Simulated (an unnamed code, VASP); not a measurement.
**Two plane-wave programs on Ta3BeAl**

File INCAR:

```
SYSTEM = Ta3BeAl
PREC = Accurate
ENCUT = 600
EDIFF = 1E-6
ISMEAR = 0
SIGMA = 0.1
LREAL = .False.
LASPH = .True.
NELM = 80
ALGO = Normal
ISIF = 3
LWAVE = .False.
LCHARG = .False.
GGA = PE
IBRION = 2
NSW = 90
EDIFFG = -0.04
```

File KPOINTS:

```
Automatic mesh
0
Gamma
  4 4 4
  0 0 0
```

POSCAR

```
Ta3BeAl
1.0
    4.0989548929      0.0000000000      0.0000000000
    0.0000000000      4.0989548929      0.0000000000
    0.0000000000      0.0000000000      4.0989548929
Ta Be Al
3 1 1
Direct
    0.0000000000      0.5000000000      0.5000000000
    0.5000000000      0.0000000000      0.5000000000
    0.5000000000      0.5000000000      0.0000000000
    0.0000000000      0.0000000000      0.0000000000
    0.5000000000      0.5000000000      0.5000000000
```

Input for the unnamed code:

```yaml
crystal:
  lattice:
    - [4.0989548929, 0.0, 0.0]
    - [0.0, 4.0989548929, 0.0]
    - [0.0, 0.0, 4.0989548929]
  atoms:
    - { symbol: Ta, position: [0.0, 0.5, 0.5] }
    - { symbol: Ta, position: [0.5, 0.0, 0.5] }
    - { symbol: Ta, position: [0.5, 0.5, 0.0] }
    - { symbol: Be, position: [0.0, 0.0, 0.0] }
    - { symbol: Al, position: [0.5, 0.5, 0.5] }
basis:
  ecutwfc: 420
kpoints:
  mp_grid: { grid: [4, 4, 4] }
hamiltonian:
  xc: pbe
scf:
  occupations: { method: gaussian, width: 0.1 }
  lower_state_search: "off"
output:
  forces: true
  stress: true
  eigenvalues: true
relax:
  adjacent_minimum: "off"
  f_tol: 0.04
  max_steps: 70
  cell: { stress_tol: 0.4 }
```

Alike in both runs: task relaxation of cell and atoms; functional PBE; k mesh 4 × 4 × 4; occupations gaussian, width 0.1 eV; no spin polarisation.

|  | VASP | unnamed code |
| --- | --- | --- |
| version | VASP 6.6.1 | unnamed code |
| potentials or method | VASP PAW PBE potentials, release 64 (Ta_pv, Be, Al), cutoff 600 eV | scalar-relativistic, plane waves, PAW |
| valence electrons in the cell | 38 | 44 |

|  | VASP | unnamed code | unnamed code less VASP |
| --- | --- | --- | --- |
| gap on the k mesh at the Fermi level, each at its own relaxed structure (eV) | none | none | - |
| relaxed volume (Å³/atom) | 20.28 | 20.22 | -0.064 |
| relaxed cell length with the largest relative difference (Å) | 4.663 | 4.658 | -0.0049 |

A gap of «none» marks a metal or a gap that the smearing closes. VASP's potentials hold 38 valence electrons a cell and the unnamed code's 44, so a difference there can come from the potentials and not from the codes.

The k mesh is coarse, so the values compare programs but aren't converged. Spin-orbit coupling is off throughout. Noted on VASP's run: the volume moved by over 15 %.

How long it took:

- unnamed code: 11 s of wall time on 1 thread of an Arm Neoverse V1, started by `dft run input.yaml --threads 1 --pin off --max-ram 2560MiB --backend cpu --events-out ev --progress --plain --runs-dir out`.

Each time is that of a single run on a host shared with other jobs, which can slow it. The unnamed code's time covers its whole relaxation, of 7 steps. The unnamed code was a development build.
